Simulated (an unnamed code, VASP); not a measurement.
**One calculation of InAs, two programs**

```
In As
1.0
     4.37484    0.00000    0.00000
     0.00000    6.18695    0.00000
     0.00000    0.00000   18.18740
In As
2 2
Direct
  0.00000 0.83872 0.48193
  0.50000 0.33852 0.51804
  0.50000 0.66138 0.42458
  0.00000 0.16138 0.57546
```

Alike in both runs: task relaxation of the atoms; functional PBE; k mesh 6 × 4 × 1; occupations fermi-dirac, width 0.02 eV; no spin polarisation.

|  | VASP | unnamed code |
| --- | --- | --- |
| version | VASP 6.6.1 | unnamed code |
| potentials or method | VASP PAW PBE potentials, release 64 (In_d, As), cutoff 520 eV | all-electron LAPW, scalar-relativistic |

|  | VASP | unnamed code | unnamed code less VASP |
| --- | --- | --- | --- |
| gap on the k mesh at the Fermi level, each at its own relaxed structure (eV) | 1.53 | 1.54 | +0.012 |

The unnamed code ran all-electron here, and VASP with PAW potentials.

How long it took:

- unnamed code: 283 s of wall time on 1 thread of an Arm Neoverse V1, started by `dft run input.yaml --threads 1 --pin off --max-ram 3584MiB --backend cpu --events-out ev --progress --plain --runs-dir out`.

Each time is that of a single run on a shared host, so it is rough. The unnamed code's time covers its whole relaxation, of 2 steps. The unnamed code was a development build.
